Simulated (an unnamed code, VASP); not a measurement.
# Si5GeC6 in VASP and in the unnamed code

The input INCAR:

```
SYSTEM = Si5GeC6
PREC = Accurate
ENCUT = 600
EDIFF = 1E-6
ISMEAR = 0
SIGMA = 0.02
LREAL = .FALSE.
LASPH = .TRUE.
NELM = 120
ALGO = Normal
ISIF = 2
LWAVE = .FALSE.
LCHARG = .TRUE.
GGA = PE
LELF = .TRUE.
LVHAR = .TRUE.
NBANDS = 41
GGA_COMPAT = .FALSE.
```

The input KPOINTS:

```
Automatic mesh
0
G
  6 6 6
  0 0 0
```

POSCAR

```
Si5GeC6
1.0
    2.2086953235     -6.6235250250      0.0000000000
    2.2086953235      6.6235250250      0.0000000000
    0.0000000000      0.0000000000      4.4171669796
Si Ge C
5 1 6
Direct
    0.3318445749      0.6681554251      0.0000000000
    0.6681554251      0.3318445749      0.0000000000
    0.8324270144      0.1675729856      0.5000000000
    0.0000000000      0.0000000000      0.0000000000
    0.1675729856      0.8324270144      0.5000000000
    0.5000000000      0.5000000000      0.5000000000
    0.8443642759      0.6717841241      0.7584655530
    0.0000000000      0.5000000000      0.2525223800
    0.1556357241      0.3282158759      0.7584655530
    0.3282158759      0.1556357241      0.2415344470
    0.5000000000      0.0000000000      0.7474776200
    0.6717841241      0.8443642759      0.2415344470
```

Input for the unnamed code:

```yaml
crystal:
  lattice:
    - [2.2086953235, -6.623525025, 0.0]
    - [2.2086953235, 6.623525025, 0.0]
    - [0.0, 0.0, 4.4171669796]
  atoms:
    - { symbol: Si, position: [0.3318445749, 0.6681554251, 0.0] }
    - { symbol: Si, position: [0.6681554251, 0.3318445749, 0.0] }
    - { symbol: Si, position: [0.8324270144, 0.1675729856, 0.5] }
    - { symbol: Si, position: [0.0, 0.0, 0.0] }
    - { symbol: Si, position: [0.1675729856, 0.8324270144, 0.5] }
    - { symbol: Ge, position: [0.5, 0.5, 0.5] }
    - { symbol: C, position: [0.8443642759, 0.6717841241, 0.758465553] }
    - { symbol: C, position: [0.0, 0.5, 0.25252238] }
    - { symbol: C, position: [0.1556357241, 0.3282158759, 0.758465553] }
    - { symbol: C, position: [0.3282158759, 0.1556357241, 0.241534447] }
    - { symbol: C, position: [0.5, 0.0, 0.74747762] }
    - { symbol: C, position: [0.6717841241, 0.8443642759, 0.241534447] }
basis:
  ecutwfc: 420
kpoints:
  mp_grid: { grid: [6, 6, 6] }
hamiltonian:
  xc: pbe
scf:
  occupations: { method: gaussian, width: 0.02 }
  algorithm: direct_min
  initial_density: { chi_scale: 0.3 }
output:
  forces: true
  eigenvalues: true
  stress: true
```

Alike in both runs: task single point; functional PBE; k mesh 6 × 6 × 6; occupations gaussian, width 0.02 eV; no spin polarisation.

|  | VASP | unnamed code |
| --- | --- | --- |
| version | VASP 6.6.1 | unnamed code |
| potentials or method | VASP PAW PBE potentials, release 64 (Si, Ge_d, C) | scalar-relativistic, plane waves, PAW |
| plane-wave cutoff (eV) | 600 | 420 |
| valence electrons in the cell | 58 | 58 |

The unnamed code gave:

```
gap on the k mesh at the Fermi level (eV) : 1.47
pressure (GPa)                            : 0.0
rms of the force components (eV/Å)        : 0.000
```

Task: Estimate VASP's values.

Result: gap on the k mesh at the Fermi level (eV): 1.47; pressure (GPa): -0.2; rms of the force components (eV/Å): 0.003.

Atom by atom the forces differ by 0.003 eV/Å (rms over components). The functional is the same, so the differences come from potentials, cutoffs and numerics.

Run times:

- unnamed code: 48 s of wall time on 4 threads of an Intel Xeon at 2.5 GHz (Skylake/Cascade Lake), started by `dft run input.yaml --threads 4 --pin off --max-ram 8192MiB --backend cpu --events-out ev --progress --plain --runs-dir out`.

Each time is that of a single run on a shared host, so it is rough. A run may also have computed things that aren't shown. The unnamed code was a development build.
